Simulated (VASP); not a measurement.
Set up this calculation in VASP 6.6.1, as the native input.

```yaml
Task: single point
Functional: r2SCAN
Potentials_or_basis: VASP PAW PBE potentials, release 64 (Cl, Sb, O, Se)
Cutoff: 660 eV
k_mesh: 7 × 7 × 3
Occupations: methfessel-paxton, width 0.0647 eV
Spin: no spin polarisation
Dipole_correction: no
Further_INCAR_settings: ALGO = Normal; EDIFF = 1e-06; NBANDS = 34
```

Crystal: Sb2SeClO4.

```
Cl Sb O Se
1.0
     3.76642    0.00000    0.00000
     0.00000    3.76642    0.00000
     0.00000    0.00000    8.71558
Cl Sb O Se
1 2 4 1
Direct
  0.00000 0.00000 0.50000
  0.50000 0.50000 0.71940
  0.50000 0.50000 0.28060
  0.50000 0.00000 0.84700
  0.00000 0.50000 0.84700
  0.50000 0.00000 0.15300
  0.00000 0.50000 0.15300
  0.00000 0.00000 0.00000
```

One way to write it, as run:

POSCAR

```
Sb2SeClO4
1.0
    3.7664190000      0.0000000000      0.0000000000
    0.0000000000      3.7664190000      0.0000000000
    0.0000000000      0.0000000000      8.7155830000
Cl Sb O Se
1 2 4 1
Direct
    0.0000000000      0.0000000000      0.5000000000
    0.5000000000      0.5000000000      0.7194000000
    0.5000000000      0.5000000000      0.2806000000
    0.5000000000      0.0000000000      0.8470000000
    0.0000000000      0.5000000000      0.8470000000
    0.5000000000      0.0000000000      0.1530000000
    0.0000000000      0.5000000000      0.1530000000
    0.0000000000      0.0000000000      0.0000000000
```

INCAR.step1

```
PREC     = Accurate       # precision mode
ENCUT    = 660            # plane-wave cutoff, eV
ISMEAR   = 1              # smearing method
SIGMA    = 0.0647         # smearing width, eV
LREAL    = F              # projectors in reciprocal space
LASPH    = T              # aspherical terms in the spheres
NELM     = 120            # most SCF steps
NBANDS   = 34             # bands
GGA      = PE             # functional
ALGO     = Normal         # electronic algorithm
EDIFF    = 1E-5           # SCF threshold, eV
LWAVE    = T              # write WAVECAR
LCHARG   = F              # write CHGCAR
GGA_COMPAT= F
```

INCAR.step2

```
PREC     = Accurate       # precision mode
ENCUT    = 660            # plane-wave cutoff, eV
EDIFF    = 1E-6           # SCF threshold, eV
ISMEAR   = 1              # smearing method
SIGMA    = 0.0647         # smearing width, eV
LREAL    = F              # projectors in reciprocal space
LASPH    = T              # aspherical terms in the spheres
NELM     = 120            # most SCF steps
ALGO     = Normal         # electronic algorithm
ISIF     = 2              # what is computed and relaxed
LWAVE    = F              # write WAVECAR
LCHARG   = F              # write CHGCAR
METAGGA  = R2SCAN         # meta-GGA
LMIXTAU  = T            
NBANDS   = 34             # bands
ISTART   = 1            
GGA_COMPAT= F
```

KPOINTS

```
Automatic mesh
0
Gamma
  7 7 3
```

Potentials or basis: VASP PAW PBE potentials, release 64 (Cl, Sb, O, Se).

The run is started by

```console
$ cat potpaw_PBE.64/Cl/POTCAR potpaw_PBE.64/Sb/POTCAR potpaw_PBE.64/O/POTCAR potpaw_PBE.64/Se/POTCAR > POTCAR
$ cp INCAR.step1 INCAR
$ mpirun -np 1 vasp_std > vasp.out
$ cp INCAR.step2 INCAR
$ mpirun -np 1 vasp_std > vasp.out
```

Results of the run:

```json
{"Pressure": "-2.5 GPa", "Largest force": "0.891 eV/Å", "Band gap on the k mesh": "zero (an odd number of electrons rules out a gap without spin polarisation)"}
```

Caveat: the PAW data sets were made with another functional, which shifts forces and pressure a little; spin-orbit coupling is left out, which moves the levels of the heavy elements; an odd number of electrons without spin polarisation forces a metal; a magnetic or distorted state may lie lower.

Wall time 6.3 min on 1 thread of Intel Xeon 8481C, on a shared host, peak memory 0.38 GiB.
